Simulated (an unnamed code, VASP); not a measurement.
## One calculation of Co, two programs

```xyz
2
Lattice="2.4274 0.0000 0.0000 -1.2137 2.1022 0.0000 0.0000 0.0000 3.9230" Properties=species:S:1:pos:R:3 pbc="T T T"
Co    0.0000    1.4014    0.9808
Co    1.2137    0.7007    2.9423
```

Alike in both runs: task single point; functional LDA; k mesh 15 × 15 × 8; occupations fermi-dirac, width 0.3 eV; collinear spin.

|  | VASP | unnamed code |
| --- | --- | --- |
| version | VASP 6.6.1 | unnamed code |
| potentials or method | VASP PAW LDA potentials, release 64 (Co), cutoff 520 eV | plane waves (420 eV) with PAW, scalar-relativistic |
| valence electrons in the cell | 18 | 34 |

VASP gave:

| Quantity | Value |
| --- | --- |
| pressure (GPa) | -5.8 |
| traceless stress, the component that is largest in VASP (GPa) | -0.73 |
| net moment per atom (μB) | 0.47 |
| size of the moment on the site where the two differ most (μB) | 0.47 |

Estimate the unnamed code's values.

pressure (GPa): -3.6; traceless stress, the component that is largest in VASP (GPa): -0.51; net moment per atom (μB): 0.81; size of the moment on the site where the two differ most (μB): 0.83.

The net moments are unlike, so the other rows may belong to different states. LDA's correlation is that of Perdew and Zunger in VASP and of Perdew and Wang (1992) in the unnamed code. Site moments also hang on the region over which each program counts them. VASP's potentials hold 18 valence electrons a cell and the unnamed code's 34, so a difference there can come from the potentials and not from the codes.

Time and hardware:

- unnamed code: 6.5 s of wall time on 2 threads of an Arm Neoverse V1, started by `dft run input.yaml --threads 2 --pin off --max-ram 5120MiB --backend cpu --events-out ev --progress --plain --runs-dir out`.

Each run was timed once on a host shared with other jobs, which can slow it. A run may also have computed things that aren't shown. The unnamed code was a development build.
